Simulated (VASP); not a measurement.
# W (Im-3m) in VASP: single point with PBEsol

Aim: the single point of W with PBEsol.

Program: VASP 6.6.1. These are calculated values, not measurements. Logs are shortened: lines on timing, memory, paths and dates and some standing lists are left out, and cuts for length are marked.

**1. The cell of the first run**

It takes space group Im-3m (No. 229, cubic). The conventional cell has a = 3.154 Å, b = 3.154 Å, c = 3.154 Å, α = 90.00°, β = 90.00°, γ = 90.00°. Within 3.6 Å of W (site symmetry m-3m) lie 14 W at 2.73 to 3.15 Å.

**2. Single point, PBEsol, non-collinear spin, zero start, spin-orbit coupling**

INCAR reads:

```
SYSTEM = W
PREC = Accurate
ENCUT = 520
EDIFF = 1E-6
ISMEAR = 1
SIGMA = 0.1
LREAL = .False.
LASPH = .True.
NELM = 150
ALGO = Normal
ISIF = 2
LWAVE = .False.
LCHARG = .False.
MAGMOM = 0 0 0
LORBIT = 11
LSORBIT = .True.
GGA_COMPAT = .False.
LORBMOM = .True.
LMAXMIX = 4
GGA = PS
NBANDS = 25
```

KPOINTS reads:

```
Automatic mesh
0
Gamma
  24 24 24
  0 0 0
```

POSCAR reads:

```
W
1.0
   -1.5772252710      1.5772252710      1.5772252710
    1.5772252710     -1.5772252710      1.5772252710
    1.5772252710      1.5772252710     -1.5772252710
W
1
Direct
    0.0000000000      0.0000000000      0.0000000000
```

Potentials or basis: VASP PAW PBE potentials, release 64 (W_sv).

The run is started by

```console
$ cat potpaw_PBE.64/W_sv/POTCAR > POTCAR
$ mpirun -np 1 vasp_ncl > vasp.out
```

OUTCAR:

```text
SYSTEM = W
   PREC = Accurate
   ENCUT = 520
   EDIFF = 1E-6
   ISMEAR = 1
   LREAL = .False.
   LASPH = .True.
   NELM = 150
   ISIF = 2
   LORBIT = 11
   LSORBIT = .True.
   GGA = PS

 ion  position               nearest neighbor table
   1  0.000  0.000  0.000-

  LATTYP: Found a body centered cubic cell.
 ALAT       =     3.1544505420

  Lattice vectors:

 A1 = (  -1.5772252710,   1.5772252710,   1.5772252710)
 A2 = (   1.5772252710,  -1.5772252710,   1.5772252710)
 A3 = (   1.5772252710,   1.5772252710,  -1.5772252710)

Analysis of symmetry for initial positions (statically):
=====================================================================
 Subroutine PRICEL returns:
 Original cell was already a primitive cell.

 Routine SETGRP: Setting up the symmetry group for a
 body centered cubic supercell.

 Subroutine GETGRP returns: Found 48 space group operations
 (whereof 48 operations were pure point group operations)
 out of a pool of 48 trial point group operations.

The static configuration has the point symmetry O_h .

Analysis of symmetry for dynamics (positions and initial velocities):
=====================================================================
 Subroutine PRICEL returns:
 Original cell was already a primitive cell.

 Routine SETGRP: Setting up the symmetry group for a
 body centered cubic supercell.

 Subroutine GETGRP returns: Found 48 space group operations
 (whereof 48 operations were pure point group operations)
 out of a pool of 48 trial point group operations.

The dynamic configuration has the point symmetry O_h .

Analysis of structural, dynamic, and magnetic symmetry:
=====================================================================
 Subroutine PRICEL returns:
 Original cell was already a primitive cell.

 Routine SETGRP: Setting up the symmetry group for a
 body centered cubic supercell.

 Subroutine GETGRP returns: Found 48 space group operations
 (whereof 48 operations were pure point group operations)
 out of a pool of 48 trial point group operations.

The overall configuration has the point symmetry O_h .

 Subroutine INISYM returns: Found 48 space group operations
 (whereof 48 operations are pure point group operations),
 and found     1 'primitive' translations

----------------------------------------------------------------------------------------

                                     Primitive cell

  volume of cell :      15.6943

  direct lattice vectors                    reciprocal lattice vectors
    -1.577225271  1.577225271  1.577225271     0.000000000  0.317012420  0.317012420
     1.577225271 -1.577225271  1.577225271     0.317012420  0.000000000  0.317012420
     1.577225271  1.577225271 -1.577225271     0.317012420  0.317012420  0.000000000

  length of vectors
     2.731834304  2.731834304  2.731834304     0.448323264  0.448323264  0.448323264

  position of ions in fractional coordinates (direct lattice)
     0.000000000  0.000000000  0.000000000

  ion indices of the primitive-cell ions
   primitive index   ion index
                 1           1

----------------------------------------------------------------------------------------

 KPOINTS: Automatic mesh

Automatic generation of k-mesh.
 Grid dimensions read from file:
 generate k-points for:   24   24   24

 Generating k-lattice:

  Cartesian coordinates                     Fractional coordinates (reciprocal lattice)
     0.000000000  0.013208851  0.013208851     0.041666667  0.000000000  0.000000000
     0.013208851  0.000000000  0.013208851     0.000000000  0.041666667  0.000000000
     0.013208851  0.013208851  0.000000000     0.000000000  0.000000000  0.041666667

  Length of vectors
     0.018680136  0.018680136  0.018680136

  Shift w.r.t. Gamma in fractional coordinates (k-lattice)
     0.000000000  0.000000000  0.000000000

 Subroutine IBZKPT returns following result:
 ===========================================

 Found    413 irreducible k-points:

 Following reciprocal coordinates:
            Coordinates               Weight
  0.000000  0.000000  0.000000      1.000000
  0.041667  0.000000  0.000000     12.000000
  0.083333  0.000000  0.000000     12.000000
  0.125000  0.000000  0.000000     12.000000
  0.166667  0.000000  0.000000     12.000000
  0.208333  0.000000  0.000000     12.000000
[... 16 lines left out ...]
  0.416667  0.041667  0.000000     48.000000
  0.458333  0.041667  0.000000     48.000000
 [... further k-points ...]
   k-points           NKPTS =    413   k-points in BZ     NKDIM =    413   number of bands    NBANDS=     25
   number of dos      NEDOS =    301   number of ions     NIONS =      1
   total plane-waves  NPLWV =   8000
   dimension x,y,z NGX =    20 NGY =   20 NGZ =   20
   dimension x,y,z NGXF=    40 NGYF=   40 NGZF=   40
   ions per type =               1
   NGX,Y,Z   is equivalent  to a cutoff of  12.17, 12.17, 12.17 a.u.
   NGXF,Y,Z  is equivalent  to a cutoff of  24.34, 24.34, 24.34 a.u.
 SYSTEM =  W
   PREC   = accura    normal or accurate (medium, high low for compatibility)
   ISTART =      0    job   : 0-new  1-cont  2-samecut
   ICHARG =      2    charge: 1-file 2-atom 10-const
   ISPIN  =      1    spin polarized calculation?
   LNONCOLLINEAR =      T non collinear calculations
   LSORBIT =      T    spin-orbit coupling
   LASPH  =      T    aspherical Exc in radial PAW
   ENCUT  =  520.0 eV  38.22 Ry    6.18 a.u.   5.08  5.08  5.08*2*pi/ulx,y,z
   NELM   =    150;   NELMIN=  2; NELMDL= -5     # of ELM steps
   EDIFF  = 0.1E-05   stopping-criterion for ELM
   LREAL  =      F    real-space projection
   EDIFFG = 0.1E-04   stopping-criterion for IOM
   NSW    =      0    number of steps for IOM
   IBRION =     -1    ionic relax: 0-MD 1-quasi-New 2-CG
   NFREE  =      0    steps in history (QN), initial steepest desc. (CG)
   ISIF   =      2    stress and relaxation
   ISYM   =      2    0-nonsym 1-usesym 2-fastsym
   POTIM  = 0.5000    time-step for ionic-motion
   TEBEG  =    0.0;   TEEND  =   0.0 temperature during run
   PSTRESS=    0.0 pullay stress
   NELECT =      14.0000    total number of electrons
   NUPDOWN=      -1.0000    fix difference up-down
   EMIN   =  10.00;   EMAX   =-10.00  energy-range for DOS
   EFERMI =   0.00;   METHOD = LEGACY
   ISMEAR =     1;   SIGMA  =   0.10  broadening in eV -4-tet -1-fermi 0-gaus
   EFERMI_NEDOS =   21; number of points for ismear=-14 and -15
   IALGO  =     38    algorithm
   IMIX   =      4    mixing-type and parameters
     AMIX     =   0.40;   BMIX     =  1.00
     AMIX_MAG =   1.60;   BMIX_MAG =  1.00
  volume/ion in A,a.u.               =      15.69       105.91
  Fermi-wavevector in a.u.,A,eV,Ry     =   1.575931  2.978077 33.790853  2.483558
  Thomas-Fermi vector in A             =   2.676840
   LORBIT       =     11    0 simple, 1 ext, 2 COOP (PROOUT), +10 PAW based schemes
   GGA     = PS    functional components
   LHFCALC =     F    Hartree Fock is set to
   AEXX    =    0.0000 exact exchange contribution
   IVDW    =     0    specifies the selected vdW correction
   LEPSILON=     F    determine dielectric tensor
   LRPA    =     F    only Hartree local field effects (RPA)
 Methfessel and Paxton  Order N= 1 SIGMA  =   0.10
  energy-cutoff  :      520.00
  volume of cell :       15.69
 maximum number of plane-waves:       876
   NGX = 11   NGY = 11   NGZ = 11

 number of electron      14.0000004 magnetization       0.0000000      0.0000000      0.0000000

 number of electron      14.0000005 magnetization       0.0000000     -0.0000000     -0.0000000

 number of electron      14.0000005 magnetization      -0.0000000      0.0000000      0.0000000

 Free energy of the ion-electron system (eV)
  ---------------------------------------------------
  ext. energy  EPLUGINS =         0.00000000
  ---------------------------------------------------
  free energy    TOTEN  =       -14.62679099 eV

  energy without entropy =      -14.62651445  energy(sigma->0) =      -14.62669881

 E-fermi :  11.4876     XC(G=0): -13.8170

 val. band max:       11.4759813259   @ k =   0.1667   0.0000   0.0000
 cond. band min:      11.4895445879   @ k =  -0.2500   0.2500   0.1250
 fundamental gap:      0.0135632620
 Fermi energy:        11.4875715241

 k-point     1 :       0.0000    0.0000    0.0000
  band No.  band energies     occupation
      1     -62.7230      1.00000
      2     -62.7230      1.00000
      3     -32.3662      1.00000
      4     -32.3662      1.00000
      5     -23.3599      1.00000
      6     -23.3599      1.00000
[... 17 lines left out ...]
     24      25.9861      0.00000
     25      25.9861      0.00000

 k-point     2 :       0.0417    0.0000    0.0000
  band No.  band energies     occupation
      1     -62.7206      1.00000
      2     -62.7206      1.00000
      3     -32.3728      1.00000
      4     -32.3728      1.00000
      5     -23.3832      1.00000
      6     -23.3832      1.00000
[... 17 lines left out ...]
     24      26.1318      0.00000
     25      26.2033      0.00000

 k-point     3 :       0.0833    0.0000    0.0000
  band No.  band energies     occupation
      1     -62.7137      1.00000
      2     -62.7137      1.00000
      3     -32.3921      1.00000
      4     -32.3921      1.00000
      5     -23.4506      1.00000
      6     -23.4506      1.00000
[... 552 lines left out ...]
 k-point    23 :       0.4167    0.0417    0.0000
  band No.  band energies     occupation
      1     -62.5869      1.00000
      2     -62.5869      1.00000
      3     -32.7487      1.00000
      4     -32.7487      1.00000
      5     -24.5293      1.00000
      6     -24.5293      1.00000
[... 17 lines left out ...]
     24      23.4815      0.00000
     25      29.1127      0.00000

 k-point    24 :       0.4583    0.0417    0.0000
  band No.  band energies     occupation
      1     -62.5822      1.00000
      2     -62.5822      1.00000
      3     -32.7622      1.00000
      4     -32.7622      1.00000
      5     -24.5655      1.00000
      6     -24.5655      1.00000
[... 17 lines left out ...]
     24      23.1372      0.00000
     25      28.4777      0.00000

 [... further k-points ...]

------------------------ aborting loop because EDIFF is reached ----------------------------------------

  FORCE on cell =-STRESS in cart. coord.  units (eV):
  Direction    XX          YY          ZZ          XY          YZ          ZX
  --------------------------------------------------------------------------------------
  -------------------------------------------------------------------------------------
  Total        0.1460005      0.1460005      0.1460005      0.0000000      0.0000000      0.0000000
  in kB       14.9047140     14.9047140     14.9047140      0.0000000      0.0000000      0.0000000
  external PRESSURE =      14.9047140 kB  Pullay stress =       0.0000000 kB

 VOLUME and BASIS-vectors are now :
 -----------------------------------------------------------------------------
  energy-cutoff  :      520.00
  volume of cell :       15.69
      direct lattice vectors                 reciprocal lattice vectors
    -1.577225271  1.577225271  1.577225271     0.000000000  0.317012420  0.317012420
     1.577225271 -1.577225271  1.577225271     0.317012420  0.000000000  0.317012420
     1.577225271  1.577225271 -1.577225271     0.317012420  0.317012420  0.000000000

 POSITION                                       TOTAL-FORCE (eV/Angst)
 -----------------------------------------------------------------------------------
      0.00000      0.00000      0.00000        -0.000000     -0.000000      0.000000
 -----------------------------------------------------------------------------------
    total drift:                                0.000000     -0.000000      0.000000

  FREE ENERGIE OF THE ION-ELECTRON SYSTEM (eV)
  ---------------------------------------------------
  free  energy   TOTEN  =       -14.6267909914 eV

  energy  without entropy=      -14.6265144498  energy(sigma->0) =      -14.62669881

 orbital moment (x)

 # of ion     p       d       tot
 ----------------------------------------
  1        -0.000   0.000   0.000
 ----------------------------------------
           -0.000   0.000   0.000

 orbital moment (y)

 # of ion     p       d       tot
 ----------------------------------------
  1         0.000  -0.000  -0.000
 ----------------------------------------
            0.000  -0.000  -0.000

 orbital moment (z)

 # of ion     p       d       tot
 ----------------------------------------
  1         0.000   0.000   0.000
 ----------------------------------------
            0.000   0.000   0.000

 Spin-Orbit-Coupling matrix elements

 Ion:    1  E_soc:     -1.6266368
 l=   1
     0.0000000    -0.2289749    -0.2289749
    -0.2289749     0.0000000    -0.2289749
    -0.2289749    -0.2289749     0.0000000
 l=   2
     0.0000000    -0.0107550     0.0000000    -0.0107550    -0.0313761
    -0.0107550     0.0000000    -0.0235321    -0.0107550    -0.0078440
     0.0000000    -0.0235321     0.0000000    -0.0235321     0.0000000
    -0.0107550    -0.0107550    -0.0235321     0.0000000    -0.0078440
    -0.0313761    -0.0078440     0.0000000    -0.0078440     0.0000000
 l=   3
     0.0000000     0.0000000     0.0000000     0.0000000     0.0000000     0.0000000     0.0000000
     0.0000000     0.0000000     0.0000000     0.0000000     0.0000000     0.0000000     0.0000000
     0.0000000     0.0000000     0.0000000     0.0000000     0.0000000     0.0000000     0.0000000
     0.0000000     0.0000000     0.0000000     0.0000000     0.0000000     0.0000000     0.0000000
     0.0000000     0.0000000     0.0000000     0.0000000     0.0000000     0.0000000     0.0000000
     0.0000000     0.0000000     0.0000000     0.0000000     0.0000000     0.0000000     0.0000000
     0.0000000     0.0000000     0.0000000     0.0000000     0.0000000     0.0000000     0.0000000

 total charge

# of ion       s       p       d       tot
------------------------------------------
    1        2.406   6.353   3.383  12.141

 magnetization (x)

# of ion       s       p       d       tot
------------------------------------------
    1        0.000  -0.000   0.000   0.000

 magnetization (y)

# of ion       s       p       d       tot
------------------------------------------
    1       -0.000   0.000   0.000   0.000

 magnetization (z)

# of ion       s       p       d       tot
------------------------------------------
    1       -0.000   0.000  -0.000   0.000
```

Run time: 5.8 min. Hardware: 1 thread of Intel Xeon 8259CL, shared host; peak memory 0.3 GiB.

Results:

```yaml
Free_energy: -14.6268 eV
Pressure: 1.5 GPa
Net_moment: 0.00 μB per cell
Valence_electrons_inside_the_program's_atomic_spheres: W 12.14
```

Moments on the atoms (μB; x, y, z):
```
W   0.00 0.00 0.00
```

Caveat: the PAW data sets were made with another functional, which shifts forces and pressure a little.
